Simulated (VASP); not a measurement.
# Al64O (a cell with a defect) in VASP: a series of runs, part 2 of 4

VASP 6.6.1.

### 3 Single point, PBE

File INCAR:

```
SYSTEM = Al64O
PREC = Accurate ; ENCUT = 520
EDIFF = 1E-6 ; ISMEAR = 1
SIGMA = 0.1 ; LREAL = Auto
LASPH = .True. ; NELM = 100
ALGO = Normal ; ISIF = 2
LWAVE = .False. ; LCHARG = .False.
GGA = PE ; NBANDS = 137
LUSENCCL = .False.
```

File KPOINTS:

```
Automatic mesh
0
Gamma
  2 2 2
  0 0 0
```

File POSCAR:

```
Al64O
1.0
    0.0000000000      8.0778592000      8.0778592000
    8.0778592000      0.0000000000      8.0778592000
    8.0778592000      8.0778592000      0.0000000000
Al O
64 1
Direct
    0.0002380072     -0.0021272666      0.0008277475
   -0.0002340218     -0.0001866155      0.2501542461
   -0.0007504161      0.0016792069      0.4994221852
   -0.0002323157     -0.0001872745      0.7500234818
   -0.0018353254      0.2479581019      0.0019141477
   -0.0007356809      0.2490881800      0.2519957711
   -0.0007570268      0.2490896680      0.4994290221
   -0.0018429463      0.2479531108      0.7517328793
   -0.0018661353      0.5014189577      0.0019289864
   -0.0002403318      0.4996809195      0.2501684051
   -0.0018774064      0.5014211305      0.4982987037
   -0.0158864648      0.5050036740      0.7553340331
    0.0002343926      0.7504954495      0.0008248246
    0.0002430551      0.7504883557      0.2482146128
   -0.0018632112      0.7515952356      0.4982952375
   -0.0018472521      0.7515889493      0.7517297017
    0.2502486215     -0.0035637630      0.0026495800
    0.2498520747     -0.0001758333      0.2501623177
    0.2498569010     -0.0001803515      0.4999300392
    0.2502447661     -0.0035740625      0.7504234403
    0.2515660316      0.2479609056      0.0019090494
    0.2498479149      0.2495862233      0.2501771384
    0.2515719145      0.2479481638      0.4983317582
    0.2552264763      0.2339256749      0.7552940405
    0.2502443659      0.5000800865      0.0026715823
    0.2502246492      0.5000783614      0.2468047675
    0.2551702204      0.5050012230      0.4842905391
    0.2551545074      0.5049782391      0.7553331790
    0.2513292727      0.7492509662     -0.0004062287
    0.2502214971      0.7523491630      0.2467810648
    0.2515630578      0.7515792508      0.4983124366
    0.2502444218      0.7523312088      0.7504179868
    0.5006493108     -0.0021281797      0.0008297580
    0.4989477245      0.0000442490      0.2503796980
    0.5006507993     -0.0021123594      0.5004097695
    0.5025182090     -0.0035818415      0.7504081172
    0.5006455884      0.2500586436      0.0008390551
    0.5006483505      0.2500590054      0.2482224795
    0.5017693434      0.2479543400      0.4983145246
    0.5017617564      0.2479588469      0.7517226590
    0.4994253905      0.5011510486     -0.0003954786
    0.5025034643      0.5000668459      0.2467894416
    0.5017578715      0.5014230755      0.4982956084
    0.5024919809      0.5000868332      0.7504054167
    0.4994128891      0.7492453478     -0.0003841501
    0.5006558179      0.7504992251      0.2482115176
    0.5006624778      0.7505184117      0.5003736095
    0.4994223776      0.7492485671      0.7514973605
    0.7501947735      0.0000395652     -0.0008764389
    0.7501943970      0.0000386428      0.2503869824
    0.7500128441     -0.0001974632      0.4999163271
    0.7500016474     -0.0001886090      0.7500310883
    0.7480324135      0.2500773370      0.0008229775
    0.7500041002      0.2495850943      0.2501519832
    0.7518222339      0.2490918287      0.4994185322
    0.7499957869      0.2495946698      0.7500200614
    0.7466104031      0.5000753117      0.0026718793
    0.7499951231      0.4997019530      0.2501576880
    0.7499945639      0.4996983570      0.4999181835
    0.7465967681      0.5000841465      0.7504145176
    0.7480353310      0.7504831503      0.0008217516
    0.7502108626      0.7488019913      0.2503710244
    0.7480408393      0.7504904130      0.5004161873
    0.7466173422      0.7523318620      0.7504149407
    0.1873930986      0.4372158130      0.6875547435
```

Potentials or basis: VASP PAW PBE potentials, release 64 (Al, O).

The run is started by

```
> cat potpaw_PBE.64/Al/POTCAR potpaw_PBE.64/O/POTCAR > POTCAR
> mpirun -np 1 vasp_std > vasp.out
```

OUTCAR:

```text
SYSTEM = Al64O
   PREC = Accurate
   ENCUT = 520
   EDIFF = 1E-6
   ISMEAR = 1
   LREAL = Auto
   LASPH = .True.
   NELM = 100
   ISIF = 2
   GGA = PE

 ion  position               nearest neighbor table
   1  0.000  0.998  0.001-  13 2.83  14 2.83   8 2.85   5 2.85  50 2.85  49 2.85  29 2.85   2 2.86
                             4 2.86  17 2.86  20 2.86  53 2.88
   2  1.000  1.000  0.250-  15 2.84   5 2.84  30 2.84  17 2.84  50 2.85  51 2.85  54 2.85   3 2.86
                             6 2.86  14 2.86   1 2.86  18 2.86
   3  0.999  0.002  0.499-   7 2.83   6 2.83  55 2.83   4 2.86  51 2.86  52 2.86  18 2.86  19 2.86
                             2 2.86  16 2.87  15 2.87  31 2.87
   4  1.000  1.000  0.750-  16 2.84   8 2.84  32 2.84  20 2.84  49 2.85  52 2.85  56 2.85   3 2.86
                             7 2.86  13 2.86   1 2.86  19 2.86
   5  0.998  0.248  0.002-   2 2.84  54 2.84   1 2.85  53 2.85   8 2.86   6 2.87  17 2.88  57 2.88
                            12 2.88  24 2.88  21 2.89   9 2.90
   6  0.999  0.249  0.252-   3 2.83   7 2.83  55 2.83  22 2.86  18 2.86  10 2.86  54 2.86  58 2.86
                             2 2.86  21 2.87   5 2.87   9 2.87
   7  0.999  0.249  0.499-   3 2.83   6 2.83  55 2.83  56 2.86  10 2.86  22 2.86  59 2.86   4 2.86
                            19 2.86   8 2.87  11 2.87  23 2.87
[... 1325 lines left out ...]
    110       8.9705     -0.00000
    111       9.0606     -0.00000
 [bands above 111 left out]

------------------------ aborting loop because EDIFF is reached ----------------------------------------

  FORCE on cell =-STRESS in cart. coord.  units (eV):
  Direction    XX          YY          ZZ          XY          YZ          ZX
  --------------------------------------------------------------------------------------
  -------------------------------------------------------------------------------------
  Total        4.7858532      4.7920451      4.7839810     -0.0076665     -0.0114728      0.0050015
  in kB        7.2736286      7.2830392      7.2707832     -0.0116518     -0.0174365      0.0076013
  external PRESSURE =       7.2758170 kB  Pullay stress =       0.0000000 kB

 VOLUME and BASIS-vectors are now :
 -----------------------------------------------------------------------------
  energy-cutoff  :      520.00
  volume of cell :     1054.19
      direct lattice vectors                 reciprocal lattice vectors
     0.000000000  8.077859200  8.077859200    -0.061897588  0.061897588  0.061897588
     8.077859200  0.000000000  8.077859200     0.061897588 -0.061897588  0.061897588
     8.077859200  8.077859200  0.000000000     0.061897588  0.061897588 -0.061897588

 POSITION                                       TOTAL-FORCE (eV/Angst)
 -----------------------------------------------------------------------------------
      8.06736      0.00861      8.06260        -0.000095     -0.000690     -0.003089
     10.09706     10.09668     16.15232         0.000926     -0.001353      0.000278
      4.04783     12.10606      8.08536         0.000028     -0.000755      0.000020
     14.13493     14.13457     16.15233         0.000888     -0.000816      0.000168
      2.01843      8.07850     10.06600        -0.000789     -0.002767      0.002892
      4.04769     10.10750     10.08402        -0.001872     -0.001072      0.000828
[... 57 lines left out ...]
     12.13898     12.09282     12.10830        -0.003705      0.004221     -0.000368
      9.08574      7.06771      5.04550         0.000019      0.003482     -0.001329
 -----------------------------------------------------------------------------------
    total drift:                                0.006594      0.008240      0.010365

  FREE ENERGIE OF THE ION-ELECTRON SYSTEM (eV)
  ---------------------------------------------------
  free  energy   TOTEN  =      -247.8528215094 eV

  energy  without entropy=     -247.8063231673  energy(sigma->0) =     -247.83732206
```

OSZICAR:

```text
N       E                     dE             d eps       ncg     rms          rms(c)
DAV:   1     0.331405980434E+03    0.33141E+03   -0.70938E+04  2192   0.118E+03
DAV:   2    -0.207564120282E+03   -0.53897E+03   -0.50760E+03  2553   0.156E+02
DAV:   3    -0.249802161598E+03   -0.42238E+02   -0.40274E+02  2655   0.361E+01
[... 32 lines left out ...]
DAV:  36    -0.247852842091E+03    0.12421E-04   -0.67214E-06  2344   0.577E-03    0.353E-02
DAV:  37    -0.247852834715E+03    0.73760E-05   -0.11652E-05  2176   0.570E-03    0.270E-02
DAV:  38    -0.247852826555E+03    0.81605E-05   -0.80353E-06  2104   0.615E-03    0.185E-02
DAV:  39    -0.247852822328E+03    0.42269E-05   -0.18986E-05  2216   0.747E-03    0.711E-03
DAV:  40    -0.247852821509E+03    0.81866E-06   -0.31209E-06  2080   0.358E-03
   1 F= -.24785282E+03 E0= -.24783732E+03  d E =-.464983E-01
```

stdout:

```text
Offloading initialized ...    1 GPUs detected
 POSCAR found type information on POSCAR AlO
 POSCAR found :  2 types and      65 ions
 scaLAPACK will be used selectively (only on CPU)
 LDA part: xc-table for (Slater+PW92), standard interpolation
 POSCAR, INCAR and KPOINTS ok, starting setup
 FFT: planning ... GRIDC
 FFT: planning ... GRID_SOFT
 FFT: planning ... GRID
 WAVECAR not read
 entering main loop
```

Wall time 8.2 min (1 × NVIDIA H100 80GB with 1 thread of AMD EPYC 7R13 (Zen 3), shared host); peak memory 2.3 GiB.

Results:

```
Free energy            : -247.8528 eV
Pressure               : 0.7 GPa
Largest force          : 0.028 eV/Å
Band gap on the k mesh : zero (bands 99 and 100 overlap by 0.84 eV)
```

Forces on the atoms (eV/Å):
```
Al   0.000 -0.001 -0.003
Al   0.001 -0.001  0.000
Al   0.000 -0.001  0.000
Al   0.001 -0.001  0.000
Al  -0.001 -0.003  0.003
Al  -0.002 -0.001  0.001
Al   0.001  0.002  0.001
Al   0.002  0.001  0.003
Al   0.001 -0.003  0.003
Al   0.001  0.000  0.001
Al   0.003 -0.001  0.003
Al   0.014 -0.015 -0.017
Al   0.000 -0.001  0.000
Al   0.001 -0.001 -0.001
Al  -0.002  0.004 -0.003
Al  -0.003  0.002 -0.004
Al   0.001 -0.002  0.003
Al   0.000  0.000  0.000
Al   0.000 -0.001 -0.001
Al   0.003  0.000  0.003
Al   0.000 -0.003  0.003
Al   0.000  0.000  0.001
Al   0.003  0.000  0.002
Al  -0.015  0.016 -0.017
Al  -0.004 -0.002 -0.004
Al   0.002  0.005 -0.003
Al  -0.018 -0.016  0.015
Al   0.014  0.016  0.015
Al   0.002 -0.002 -0.003
Al  -0.001  0.005 -0.003
Al  -0.002  0.002 -0.004
Al  -0.005 -0.001 -0.004
Al   0.000  0.002 -0.001
Al   0.001 -0.002  0.001
Al  -0.003  0.000  0.000
Al   0.004 -0.003  0.000
Al   0.001  0.000  0.001
Al   0.000  0.000  0.001
Al   0.004 -0.003  0.000
Al   0.003 -0.003  0.000
Al  -0.001  0.000 -0.002
Al   0.003  0.003 -0.004
Al   0.003 -0.002  0.001
Al  -0.003 -0.003 -0.005
Al   0.001  0.003  0.003
Al   0.001  0.000  0.000
Al   0.000  0.000  0.000
Al  -0.002 -0.002  0.002
Al   0.001 -0.001  0.002
Al   0.001  0.000  0.002
Al   0.001  0.000  0.000
Al   0.000  0.000  0.000
Al   0.000  0.001  0.001
Al   0.001 -0.001  0.001
Al   0.001  0.000 -0.002
Al   0.001  0.000  0.001
Al  -0.005  0.003  0.003
Al  -0.001  0.000 -0.001
Al   0.001  0.000  0.000
Al  -0.004  0.005  0.003
Al   0.000  0.001  0.002
Al   0.001 -0.001  0.002
Al  -0.001 -0.001  0.000
Al  -0.004  0.004  0.000
O    0.000  0.003 -0.001
```

[end of part 2 of 4]
